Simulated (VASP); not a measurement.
The system is TaN.

```
CELL_PARAMETERS angstrom
2.97629 -0.01292 0.07416
-1.49933 2.48836 -0.18437
0.07286 -0.16709 2.72432
ATOMIC_POSITIONS crystal
Ta 0.32650 0.66208 0.49963
N 0.00684 0.00459 0.00037
```

```yaml
Program: VASP 6.6.1
Task: relaxation of the atoms
Functional: r2SCAN
Potentials_or_basis: VASP PAW PBE potentials, release 64 (Ta_pv, N)
Cutoff: 520 eV
k_mesh: 12 × 12 × 12
Occupations: gaussian, width 0.15 eV
Spin: no spin polarisation
```

At the start: pressure 42.7 GPa; volume 10.02 Å³/atom.

Task: How do energy, volume and symmetry change on relaxing?

Result: Over 9 steps the energy falls by 27.5 meV/atom at a fixed cell; space group P1 (No. 1, to 0.1 Å) before and after.

Step by step:
| step | energy change (eV) | largest force (eV/Å) | pressure (GPa) |
| --- | --- | --- | --- |
| 1 | 0.0000 | 1.5262 | 42.67 |
| 2 | 0.0222 | 1.9763 | 41.86 |
| 3 | -0.0503 | 0.4646 | 41.09 |
| 4 | -0.0504 | 0.4531 | 41.08 |
| 5 | -0.0549 | 0.0536 | 40.98 |
| 6 | -0.0550 | 0.0262 | 40.96 |
| 7 | -0.0550 | 0.0273 | 40.95 |
| 8 | -0.0550 | 0.0206 | 40.92 |
| 9 | -0.0551 | 0.0076 | 40.93 |

Final structure:
```
Ta N
1.0
     2.97629   -0.01292    0.07416
    -1.49933    2.48836   -0.18437
     0.07286   -0.16709    2.72432
Ta N
1 1
Direct
  0.34034 0.67355 0.50170
  0.99300 0.99312 0.99830
```

Caveat: the PAW data sets were made with another functional, which shifts forces and pressure a little.

The r2SCAN relaxation behind this (2 atoms in its input) took 4.8 min (wall time) on 4 MPI ranks of Intel Xeon 6975P-C (Granite Rapids). Command: `mpirun -np 4 vasp_std > vasp.out`. The host was shared, so the time is rough.
